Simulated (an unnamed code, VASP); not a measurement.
## KBr in VASP and in the unnamed code

File POSCAR:

```
KBr
1.0
    0.0000000000      3.2101875000      3.2925000000
    3.2101875000      0.0000000000      3.2925000000
    3.2101875000      3.2101875000      0.0000000000
K Br
1 1
Direct
    0.0000000000      0.0000000000      0.0000000000
    0.5000000000      0.5000000000      0.5000000000
```

Contents of INCAR.step1:

```
ALGO = Normal ; EDIFF = 1E-4
ENCUT = 520 ; GGA = PE
ISMEAR = 0 ; LASPH = T
LCHARG = F ; LREAL = F
LWAVE = T ; NBANDS = 15
NELM = 60 ; PREC = Accurate
SIGMA = 0.05
```

Contents of INCAR.step2:

```
ALGO = Normal ; EDIFF = 1E-7
ENCUT = 520 ; ISIF = 2
ISMEAR = 0 ; ISTART = 1
LASPH = T ; LCHARG = T
LELF = T ; LMIXTAU = T
LREAL = F ; LVHAR = T
LWAVE = F ; METAGGA = R2SCAN
NBANDS = 15 ; NELM = 60
PREC = Accurate ; SIGMA = 0.05
```

File KPOINTS:

```
k-points
0
Gamma
  6 6 6
```

Input for the unnamed code:

```yaml
crystal:
  lattice:
    - [0.0, 3.2101875, 3.2925]
    - [3.2101875, 0.0, 3.2925]
    - [3.2101875, 3.2101875, 0.0]
  atoms:
    - { symbol: K, position: [0.0, 0.0, 0.0] }
    - { symbol: Br, position: [0.5, 0.5, 0.5] }
basis:
  ecutwfc: 500
kpoints:
  mp_grid: { grid: [6, 6, 6] }
hamiltonian:
  xc: r2scan
scf:
  occupations: { method: gaussian, width: 0.05 }
output:
  forces: true
  stress: true
  eigenvalues: true
  write_density: true
  write_potential: true
  elf: true
  volumetric_format: npy
```

Change from the starting cell: strain -0.0250 x Voigt [1, 1, 0, 0, 0, 0], atoms carried along.

Alike in both runs: task single point; functional r2SCAN; k mesh 6 × 6 × 6; occupations gaussian, width 0.05 eV; no spin polarisation.

|  | VASP | unnamed code |
| --- | --- | --- |
| version | VASP 6.6.1 | unnamed code |
| potentials or method | VASP PAW PBE potentials, release 64 (K_sv, Br) | scalar-relativistic, plane waves, PAW |
| plane-wave cutoff (eV) | 520 | 500 |
| valence electrons in the cell | 16 | 16 |

The unnamed code gave:

| Item | Value |
| --- | --- |
| gap on the k mesh at the Fermi level (eV) | 5.24 |
| least direct gap on the mesh (eV) | 5.24 |
| pressure (GPa) | 1.2 |
| traceless stress, the component that is largest in VASP (GPa) | -0.75 |

Which values does VASP return?

gap on the k mesh at the Fermi level (eV): 5.24; least direct gap on the mesh (eV): 5.24; pressure (GPa): 1.2; traceless stress, the component that is largest in VASP (GPa): -0.76.

VASP's potentials were made for PBE, not for r2SCAN.

Cost of the runs:

|  | VASP | unnamed code |
| --- | --- | --- |
| wall time | not given | 6.5 s |
| run on | 1 core | 1 thread |
| processor | AMD EPYC 9R45 (Zen 5) | Arm Neoverse V1 |
| launch command | `mpirun -np 1 vasp_std > vasp.out` | `dft run input.yaml --threads 1 --pin off --max-ram 2560MiB --backend cpu --events-out ev --progress --plain --runs-dir out` |

Each time is that of a single run on a shared host, so it is rough. A run may also have computed things that aren't shown. The unnamed code was a development build.
